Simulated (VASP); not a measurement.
Runs of VASP 6.6.1 on BaTiO3. The cells are those of the table. 

```csv
cell,gap on the mesh (eV),pressure (GPa),largest force (eV/Å)
"a = 4.216, b = 3.910, c = 4.066 Å, angles 85.3, 93.9, 89.8°, 5 atoms",2.20,3.8,0.92
"a = 4.126, b = 3.995, c = 4.061 Å, angles 87.8, 91.5, 89.7°, 5 atoms",(c),2.0,0.38
"a = 4.170, b = 3.952, c = 4.063 Å, angles 86.6, 92.7, 89.7°, 5 atoms",2.33,(b),0.63
"a = 3.889, b = 4.238, c = 4.067 Å, angles 94.5, 84.6, 89.8°, 5 atoms",(a),4.5,1.07
```

Alike in all rows: task single point; level PBE; potentials or basis VASP PAW PBE potentials, release 64 (Ba_sv, Ti_sv, O); no spin polarisation; k mesh 6 × 6 × 6; cutoff (eV) 520; smearing gaussian 0.05 eV.

**Question.** Fill in the values left out.

**Answer.** (a) 2.12; (b) 2.7; (c) 2.45.

Caveats: spin-orbit coupling is left out, which moves the levels of the heavy elements; the cell stands under pressure (at least some runs); forces of over 1 eV/Å act on the atoms, so gaps and moduli don't describe the material at rest (at least some runs).

A k mesh can miss the band edges, and the runs leave out spin-orbit coupling on Ba.

Run times: 4 timed runs behind this (PBE single point; inputs of 5 atoms) took 2.2 to 2.7 min of wall time each, on one MPI rank of Intel Xeon Platinum 8488C (Sapphire Rapids) or virtual AMD Turin. Launch command: `mpirun -np 1 vasp_std > vasp.out`. The hosts were shared with other jobs.
